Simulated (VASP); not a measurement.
Runs of VASP 6.6.1 on Ba. The structure is that of space group Pm-3m (No. 221), or close to it. The cells are those of the table. This isn't the form of Ba at room conditions, which is bcc.

| task | cell | gap on the mesh (eV) | pressure (GPa) |
| --- | --- | --- | --- |
| single point | a = 2.997 Å, 1 atom | none | (a) |
| single point | a = 3.816 Å, 1 atom | none | 0.2 |
| relaxation of cell and atoms | relaxed from a = 4.110 Å, 1 atom | none | 0.0 |
| relaxation of cell and atoms | relaxed to 20 GPa from a = 4.110 Å, 1 atom | none | 20.0 |

Alike in all rows: level PBEsol; potentials or basis VASP PAW PBE potentials, release 64 (Ba_sv); no spin polarisation; k mesh 11 × 11 × 11; cutoff (eV) 500; smearing fermi-dirac 0.05 eV.

Fill in the values left out.

(a) 26.0.

Caveats: the PAW data sets were made with another functional, which shifts forces and pressure a little; spin-orbit coupling is left out, which moves the levels of the heavy elements; the cell stands under pressure (at least some runs); the cell is relaxed towards a set pressure, so the run minimises the enthalpy, not the energy (at least some runs).

A k mesh can miss the band edges, and the runs leave out spin-orbit coupling on Ba.

A gap of «none» marks levels without a gap at the run's occupations.

Wall times: PBEsol single point (2 runs), 6.8 to 15 s each on one MPI rank of Intel Xeon (Emerald Rapids); PBEsol cell relaxation (2 runs), 70 s to 6.2 min each on one MPI rank of Intel Xeon 8481C. Launch command: `mpirun -np 1 vasp_std > vasp.out`. The times give a sense of scale, and aren't a controlled comparison. The hosts were shared, so the times are rough.
